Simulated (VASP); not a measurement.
Br, 1 atom in the cell. It takes space group Fm-3m (No. 225, cubic). The conventional cell has a = 4.762 Å, b = 4.762 Å, c = 4.762 Å, α = 90.00°, β = 90.00°, γ = 90.00°. Br (site symmetry m-3m) has 12 Br at 3.37 Å within 4.4 Å.  This cell differs from its parent crystal: volume scaled by 1.025.

* Program: VASP 6.6.1
* Task: single point
* Functional: PBE
* Potentials or basis: VASP PAW PBE potentials, release 64 (Br)
* Cutoff: 520 eV
* k mesh: 16 × 16 × 16
* Occupations: fermi-dirac, width 0.03 eV
* Spin: no spin polarisation
* Dipole correction: no
* Further INCAR settings: ALGO = Normal; EDIFF = 1e-06; NBANDS = 10

Potentials or basis: VASP PAW PBE potentials, release 64 (Br).

Run with:

```bash
$ cat potpaw_PBE.64/Br/POTCAR > POTCAR
$ mpirun -np 1 vasp_std > vasp.out
```

Hardware: 1 thread of Intel(R) Xeon(R) Platinum 8488C (Sapphire Rapids), on a shared host.

Task: How long does it take, and how much memory?

Result: Run time: 18 s on 1 thread of Intel(R) Xeon(R) Platinum 8488C (Sapphire Rapids) (shared host), peak memory 0.17 GiB. Counts: scf iterations 10, k points 145.
